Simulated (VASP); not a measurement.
A run of VASP 6.6.1:

INCAR

```
  ALGO = Normal
  EDIFF = 1E-6
  ENCUT = 500
  GGA = PE
  GGA_COMPAT = F
  ISIF = 2
  ISMEAR = 0
  LASPH = T
  LCHARG = F
  LREAL = F
  LWAVE = F
  NBANDS = 16
  NELM = 120
  PREC = Accurate
  SIGMA = 0.02
```

File KPOINTS:

```
k-points
0
Gamma
  8 6 8
```

The input POSCAR:

```
BP
1.0
    3.1645438363      0.0000000000      0.0000000000
    0.0000000000      4.4753407433      0.0000000000
    0.0000000000      0.0000000000      3.2303009604
B P
2 2
Direct
    0.0000000000     -0.0009664112      0.0000060500
    0.5000000000      0.4990335888      0.5000060500
    0.5000000000      0.2509664112      0.0000060500
    0.0000000000      0.7509664112      0.5000060500
```

Potentials or basis: VASP PAW PBE potentials, release 64 (B, P).

Command:

```bash
$ cat potpaw_PBE.64/B/POTCAR potpaw_PBE.64/P/POTCAR > POTCAR
$ mpirun -np 1 vasp_std > vasp.out
```

Hardware: 1 thread of Intel(R) Xeon(R) Platinum 8375C CPU @ 2.90GHz (Ice Lake), with other jobs on the host.

Problem. Estimate the wall time of this run.

Solution. Run time: 25 s on 1 thread of Intel(R) Xeon(R) Platinum 8375C CPU @ 2.90GHz (Ice Lake), with other jobs on the host, peak memory 0.18 GiB. Counts: scf iterations 13, k points 100.
